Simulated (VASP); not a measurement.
# Au in VASP: single point with PBEsol

Aim: the single point of Au with PBEsol.

All numbers are computed with VASP 6.6.1; they aren't measurements. Logs are shortened: lines on timing, memory, paths and dates and some standing lists are left out, and cuts for length are marked.

## (1) The cell of the first run

The cell holds a slab with vacuum, 5 atoms: a = 2.888 Å, b = 2.888 Å, c = 25.430 Å, α = 90.00°, β = 90.00°, γ = 120.00°.

## (2) Single point, PBEsol

The input, POSCAR:

```
Au
1.0
    2.8875034118      0.0000000000      0.0000000000
   -1.4437517059      2.5006513081      0.0000000000
    0.0000000000      0.0000000000     25.4305000000
Au
5
Direct
    0.8333333330      0.1666666670      0.3145819657
    0.1666666670      0.8333333330      0.4072909826
    0.5000000000      0.5000000000      0.5000000000
    0.8333333330      0.1666666670      0.5927090174
    0.1666666670      0.8333333330      0.6854180343
```

The input, INCAR.step1:

```
SYSTEM = Au
ALGO = Normal
DIPOL = 0.5 0.5 0.500
EDIFF = 1E-6
ENCUT = 520
GGA = PS
IDIPOL = 3
ISIF = 2
ISMEAR = -1
LASPH = .TRUE.
LCHARG = .TRUE.
LDIPOL = .TRUE.
LMAXMIX = 4
LREAL = .FALSE.
LWAVE = .FALSE.
NBANDS = 36
NELM = 100
PREC = Accurate
SIGMA = 0.1
```

The input, KPOINTS.step1:

```
k-points
0
G
  14 14 1
  0 0 0
```

The input, INCAR.step2:

```
SYSTEM = Au
ALGO = Normal
DIPOL = 0.5 0.5 0.500
EDIFF = 1E-6
ENCUT = 520
GGA = PS
ICHARG = 11
IDIPOL = 3
ISIF = 2
ISMEAR = -5
LASPH = .TRUE.
LCHARG = .FALSE.
LDIPOL = .TRUE.
LMAXMIX = 4
LORBIT = 10
LREAL = .FALSE.
LWAVE = .FALSE.
NBANDS = 36
NEDOS = 2001
NELM = 100
PREC = Accurate
SIGMA = 0.1
```

The input, KPOINTS.step2:

```
k-points
0
G
  21 21 1
  0 0 0
```

Potentials or basis: VASP PAW PBE potentials, release 64 (Au).

The run is started by

```bash
> cat potpaw_PBE.64/Au/POTCAR > POTCAR
> cp INCAR.step1 INCAR
> cp KPOINTS.step1 KPOINTS
> mpirun -np 1 vasp_std > vasp.out
> cp INCAR.step2 INCAR
> cp KPOINTS.step2 KPOINTS
> mpirun -np 1 vasp_std > vasp.out
```

OUTCAR:

```text
SYSTEM = Au
   EDIFF = 1E-6
   ENCUT = 520
   GGA = PS
   ICHARG = 11
   ISIF = 2
   ISMEAR = -5
   LASPH = .TRUE.
   LORBIT = 10
   LREAL = .FALSE.
   NELM = 100
   PREC = Accurate

 ion  position               nearest neighbor table
   1  0.833  0.167  0.315-   2 2.89   2 2.89   2 2.89
   2  0.167  0.833  0.407-   1 2.89   1 2.89   1 2.89   3 2.89   3 2.89   3 2.89
   3  0.500  0.500  0.500-   2 2.89   4 2.89   4 2.89   2 2.89   2 2.89   4 2.89
   4  0.833  0.167  0.593-   5 2.89   5 2.89   5 2.89   3 2.89   3 2.89   3 2.89
   5  0.167  0.833  0.685-   4 2.89   4 2.89   4 2.89

  LATTYP: Found a hexagonal cell.
 ALAT       =     2.8875034118
 C/A-ratio  =     8.8070891609

  Lattice vectors:

 A1 = (   2.8875034118,   0.0000000000,   0.0000000000)
 A2 = (  -1.4437517059,   2.5006513081,   0.0000000000)
 A3 = (   0.0000000000,   0.0000000000,  25.4305000000)

Analysis of symmetry for initial positions (statically):
=====================================================================
 Subroutine PRICEL returns:
 Original cell was already a primitive cell.

 Routine SETGRP: Setting up the symmetry group for a
 hexagonal supercell.

 Subroutine GETGRP returns: Found 12 space group operations
 (whereof  4 operations were pure point group operations)
 out of a pool of 24 trial point group operations.

The static configuration has the point symmetry C_2h.
 The point group associated with its full space group is D_3d.

Analysis of symmetry for dynamics (positions and initial velocities):
=====================================================================
 Subroutine PRICEL returns:
 Original cell was already a primitive cell.

 Routine SETGRP: Setting up the symmetry group for a
 hexagonal supercell.

 Subroutine GETGRP returns: Found 12 space group operations
 (whereof  4 operations were pure point group operations)
 out of a pool of 24 trial point group operations.

The dynamic configuration has the point symmetry C_2h.
 The point group associated with its full space group is D_3d.

 Subroutine INISYM returns: Found 12 space group operations
 (whereof  4 operations are pure point group operations),
 and found     1 'primitive' translations

----------------------------------------------------------------------------------------

                                     Primitive cell

  volume of cell :     183.6245

  direct lattice vectors                    reciprocal lattice vectors
     2.887503412  0.000000000  0.000000000     0.346319937  0.199947909  0.000000000
    -1.443751706  2.500651308  0.000000000     0.000000000  0.399895818  0.000000000
     0.000000000  0.000000000 25.430500000     0.000000000  0.000000000  0.039322860

  length of vectors
     2.887503412  2.887503412 25.430500000     0.399895818  0.399895818  0.039322860

  position of ions in fractional coordinates (direct lattice)
     0.833333333  0.166666667  0.314581966
     0.166666667  0.833333333  0.407290983
     0.500000000  0.500000000  0.500000000
     0.833333333  0.166666667  0.592709017
     0.166666667  0.833333333  0.685418034

  ion indices of the primitive-cell ions
   primitive index   ion index
                 1           1
                 2           2
                 3           3
                 4           4
                 5           5

----------------------------------------------------------------------------------------

 KPOINTS: k-points

Automatic generation of k-mesh.
 Grid dimensions read from file:
 generate k-points for:   21   21    1

 Generating k-lattice:

  Cartesian coordinates                     Fractional coordinates (reciprocal lattice)
     0.016491426  0.009521329  0.000000000     0.047619048  0.000000000  0.000000000
     0.000000000  0.019042658  0.000000000     0.000000000  0.047619048  0.000000000
     0.000000000  0.000000000  0.039322860     0.000000000  0.000000000  1.000000000

  Length of vectors
     0.019042658  0.019042658  0.039322860

  Shift w.r.t. Gamma in fractional coordinates (k-lattice)
     0.000000000  0.000000000  0.000000000

 TETIRR: Found    229 inequivalent tetrahedra from     2646

 Subroutine IBZKPT returns following result:
 ===========================================

 Found     48 irreducible k-points:

 Following reciprocal coordinates:
            Coordinates               Weight
  0.000000  0.000000  0.000000      1.000000
  0.047619  0.000000  0.000000      6.000000
  0.095238 -0.000000  0.000000      6.000000
  0.142857  0.000000  0.000000      6.000000
  0.190476 -0.000000  0.000000      6.000000
  0.238095  0.000000  0.000000      6.000000
[... 16 lines left out ...]
  0.142857  0.095238  0.000000     12.000000
  0.190476  0.095238  0.000000     12.000000
 [... further k-points ...]
   k-points           NKPTS =     48   k-points in BZ     NKDIM =     48   number of bands    NBANDS=     36
   number of dos      NEDOS =   2001   number of ions     NIONS =      5
   total plane-waves  NPLWV = 110592
   dimension x,y,z NGX =    24 NGY =   24 NGZ =  192
   dimension x,y,z NGXF=    48 NGYF=   48 NGZF=  384
   ions per type =               5
   NGX,Y,Z   is equivalent  to a cutoff of  13.82, 13.82, 12.55 a.u.
   NGXF,Y,Z  is equivalent  to a cutoff of  27.64, 27.64, 25.10 a.u.
 SYSTEM =  Au
   PREC   = accura    normal or accurate (medium, high low for compatibility)
   ISTART =      0    job   : 0-new  1-cont  2-samecut
   ICHARG =     11    charge: 1-file 2-atom 10-const
   ISPIN  =      1    spin polarized calculation?
   LNONCOLLINEAR =      F non collinear calculations
   LSORBIT =      F    spin-orbit coupling
   LASPH  =      T    aspherical Exc in radial PAW
   ENCUT  =  520.0 eV  38.22 Ry    6.18 a.u.   5.37  5.37 47.28*2*pi/ulx,y,z
   NELM   =    100;   NELMIN=  2; NELMDL=  0     # of ELM steps
   EDIFF  = 0.1E-05   stopping-criterion for ELM
   LREAL  =      F    real-space projection
   EDIFFG = 0.1E-04   stopping-criterion for IOM
   NSW    =      0    number of steps for IOM
   IBRION =     -1    ionic relax: 0-MD 1-quasi-New 2-CG
   NFREE  =      0    steps in history (QN), initial steepest desc. (CG)
   ISIF   =      2    stress and relaxation
   ISYM   =      2    0-nonsym 1-usesym 2-fastsym
   POTIM  = 0.5000    time-step for ionic-motion
   TEBEG  =    0.0;   TEEND  =   0.0 temperature during run
   PSTRESS=    0.0 pullay stress
   NELECT =      55.0000    total number of electrons
   NUPDOWN=      -1.0000    fix difference up-down
   EMIN   =  10.00;   EMAX   =-10.00  energy-range for DOS
   EFERMI =   0.00;   METHOD = LEGACY
   ISMEAR =    -5;   SIGMA  =   0.10  broadening in eV -4-tet -1-fermi 0-gaus
   EFERMI_NEDOS =   21; number of points for ismear=-14 and -15
   IALGO  =     38    algorithm
   IMIX   =      4    mixing-type and parameters
     AMIX     =   0.40;   BMIX     =  1.00
     AMIX_MAG =   1.60;   BMIX_MAG =  1.00
  volume/ion in A,a.u.               =      36.72       247.83
  Fermi-wavevector in a.u.,A,eV,Ry     =   1.095348  2.069908 16.324103  1.199788
  Thomas-Fermi vector in A             =   2.231670
   LORBIT       =     10    0 simple, 1 ext, 2 COOP (PROOUT), +10 PAW based schemes
   GGA     = PS    functional components
   LHFCALC =     F    Hartree Fock is set to
   AEXX    =    0.0000 exact exchange contribution
   IVDW    =     0    specifies the selected vdW correction
   LEPSILON=     F    determine dielectric tensor
   LRPA    =     F    only Hartree local field effects (RPA)
 non-spin polarized calculation
 Fermi weights with tetrahedron method with Bloechl corrections
  energy-cutoff  :      520.00
  volume of cell :      183.62
 maximum number of plane-waves:      5019
 NGX is ok and might be reduce to    24

 number of electron      55.0000008 magnetization

 dipolmoment           0.000000      0.000000     -0.000000 electrons x Angstroem

 Free energy of the ion-electron system (eV)
  ---------------------------------------------------
  ext. energy  EPLUGINS =         0.00000000
  ---------------------------------------------------
  free energy    TOTEN  =       -18.73496889 eV

  energy without entropy =      -18.73496889  energy(sigma->0) =      -18.73496889

 E-fermi :   1.4414     XC(G=0):  -6.6040

 val. band max:        1.4058253725   @ k =   0.4762   0.0476   0.0000
 cond. band min:       1.4321960501   @ k =   0.0000   0.0000   0.0000
 fundamental gap:      0.0263706776
 Fermi energy:         1.4413992378

 k-point     1 :       0.0000    0.0000    0.0000
  band No.  band energies     occupation
      1      -8.1480      2.00000
      2      -7.3065      2.00000
      3      -6.2826      2.00000
      4      -5.7347      2.00000
      5      -5.7113      2.00000
      6      -3.2980      2.00000
[... 28 lines left out ...]
     35       8.1089      0.00000
     36       8.6001      0.00000

 k-point     2 :       0.0476    0.0000    0.0000
  band No.  band energies     occupation
      1      -8.0781      2.00000
      2      -7.2380      2.00000
      3      -6.2145      2.00000
      4      -5.6730      2.00000
      5      -5.6449      2.00000
      6      -3.3342      2.00000
[... 28 lines left out ...]
     35       8.1636      0.00000
     36       8.6458      0.00000
[... 817 lines left out ...]
     35       9.1456      0.00000
     36       9.4612      0.00000

 k-point    24 :       0.1905    0.0952    0.0000
  band No.  band energies     occupation
      1      -6.4418      2.00000
      2      -5.7655      2.00000
      3      -4.9454      2.00000
      4      -4.5902      2.00000
      5      -4.3836      2.00000
      6      -4.1232      2.00000
[... 28 lines left out ...]
     35       9.6170      0.00000
     36       9.8448      0.00000

 [... further k-points ...]

------------------------ aborting loop because EDIFF is reached ----------------------------------------

 vacuum level on the upper side and lower side of the slab       (xc-potential included)        -0.008        -0.008

  FORCE on cell =-STRESS in cart. coord.  units (eV):
  Direction    XX          YY          ZZ          XY          YZ          ZX
  --------------------------------------------------------------------------------------
  -------------------------------------------------------------------------------------
  Total       -2.7310994     -2.7310994      0.0384372      0.0000000      0.0000000     -0.0000000
  in kB      -23.8296436    -23.8296436      0.3353758      0.0000000      0.0000000     -0.0000000
  external PRESSURE =     -15.7746371 kB  Pullay stress =       0.0000000 kB

 VOLUME and BASIS-vectors are now :
 -----------------------------------------------------------------------------
  energy-cutoff  :      520.00
  volume of cell :      183.62
      direct lattice vectors                 reciprocal lattice vectors
     2.887503412  0.000000000  0.000000000     0.346319937  0.199947909  0.000000000
    -1.443751706  2.500651308  0.000000000     0.000000000  0.399895818  0.000000000
     0.000000000  0.000000000 25.430500000     0.000000000  0.000000000  0.039322860

 POSITION                                       TOTAL-FORCE (eV/Angst)
 -----------------------------------------------------------------------------------
      2.16563      0.41678      7.99998         0.000000     -0.000000     -0.046833
     -0.72188      2.08388     10.35761        -0.000000      0.000000      0.117462
      0.72188      1.25033     12.71525         0.000000      0.000000      0.000000
      2.16563      0.41678     15.07289        -0.000000      0.000000     -0.117462
     -0.72188      2.08388     17.43052        -0.000000      0.000000      0.046833
 -----------------------------------------------------------------------------------
    total drift:                               -0.000000     -0.000000     -0.000000

  FREE ENERGIE OF THE ION-ELECTRON SYSTEM (eV)
  ---------------------------------------------------
  free  energy   TOTEN  =       -18.7349688912 eV

  energy  without entropy=      -18.7349688912  energy(sigma->0) =      -18.73496889

 vacuum level on the upper side and lower side of the slab         6.706         6.706

 total charge

# of ion       s       p       d       tot
------------------------------------------
    1        0.554   0.274   8.750   9.579
    2        0.532   0.349   8.763   9.644
    3        0.528   0.358   8.746   9.633
    4        0.532   0.349   8.763   9.644
    5        0.554   0.274   8.750   9.579
--------------------------------------------------
tot          2.701   1.605  43.773  48.079
```

Run time: 5.4 min. Hardware: 1 thread of Intel Xeon Platinum 8259CL at 2.50GHz (Skylake/Cascade Lake), shared host; peak memory 0.43 GiB.

Results:

- Valence electrons inside the program's atomic spheres: Au 9.58, 9.64, 9.63 (each value once)

Caveat: the PAW data sets were made with another functional, which shifts forces and pressure a little; spin-orbit coupling is left out, which moves the levels of the heavy elements.
